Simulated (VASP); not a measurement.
Runs of VASP 6.6.1 on ZnO. The structure is that of space group P-6m2 (No. 187), or close to it. The cells are those of the table. 

```tsv
level	cell	cutoff (eV)	smearing	gap on the mesh (eV)
PBE	a = 3.176, b = 3.176, c = 24.600 Å, angles 90.0, 90.0, 120.0°, 2 atoms	520	fermi-dirac 0.02 eV	1.65
PBE	a = 3.370, b = 3.370, c = 24.600 Å, angles 90.0, 90.0, 120.0°, 2 atoms	520	fermi-dirac 0.02 eV	(b)
PBE	a = 3.111, b = 3.111, c = 24.600 Å, angles 90.0, 90.0, 120.0°, 2 atoms	520	fermi-dirac 0.02 eV	1.60
r2SCAN	a = 3.111, b = 3.111, c = 24.600 Å, angles 90.0, 90.0, 120.0°, 2 atoms	580	gaussian 0.01 eV	(a)
r2SCAN	a = 3.176, b = 3.176, c = 24.600 Å, angles 90.0, 90.0, 120.0°, 2 atoms	580	gaussian 0.01 eV	2.04
```

Alike in all rows: task single point; potentials or basis VASP PAW PBE potentials, release 64 (Zn, O); no spin polarisation; k mesh 12 × 12 × 1.

Fill in the values left out.

(a) 1.99; (b) 1.61.

A k mesh can miss the band edges.

Wall times with 2 atoms in the input: PBE single point (3 runs), 80 s to 2.1 min each; r2SCAN single point (2 runs), 3.5 to 9.9 min each. They ran on one MPI rank of various AMD EPYC and Intel Xeon processors. This isn't a like-for-like benchmark. The hosts were shared with other jobs, which can slow a run.
